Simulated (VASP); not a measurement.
A run of VASP 6.6.1 is set up as follows.

The input INCAR:

```
PREC     = Accurate       # precision mode
ENCUT    = 500            # plane-wave cutoff, eV
EDIFF    = 1E-6           # SCF threshold, eV
ISMEAR   = -1             # smearing method
SIGMA    = 0.02           # smearing width, eV
LREAL    = False          # projectors in reciprocal space
LASPH    = True           # aspherical terms in the spheres
NELM     = 120            # most SCF steps
ALGO     = Normal         # electronic algorithm
ISIF     = 2              # what is computed and relaxed
LWAVE    = False          # write WAVECAR
LCHARG   = False          # write CHGCAR
GGA      = PE             # functional
NBANDS   = 17             # bands
GGA_COMPAT= False
```

The input KPOINTS:

```
regular mesh
0
Gamma
  8 8 8
```

File POSCAR:

```
SnTe
1.0
    0.0000000000      3.1893303343      3.3169035477
    3.1893303343      0.0000000000      3.3169035477
    3.1893303343      3.1893303343      0.0000000000
Sn Te
1 1
Direct
    0.0000000000      0.0000000000      0.0000000000
    0.5000000000      0.5000000000      0.5000000000
```

Potentials or basis: VASP PAW PBE potentials, release 64 (Sn_d, Te).

Command:

```sh
$ cat potpaw_PBE.64/Sn_d/POTCAR potpaw_PBE.64/Te/POTCAR > POTCAR
$ mpirun -np 1 vasp_std > vasp.out
```

(1) Estimate the pressure.

(2) What does it give for the band gap on the k mesh?

## Answers

(1) -0.8 GPa.

(2) 0.05 eV.

Caveat: the cell differs from its parent crystal (uniaxial z strain +4.0%); semilocal functionals underestimate gaps, and a narrow one can read as zero; spin-orbit coupling is left out, which moves the levels of the heavy elements.

The PBE single point behind this (2 atoms in its input) needed 73 s on one MPI rank of Intel Xeon (Emerald Rapids). The host was shared, so the time is rough.
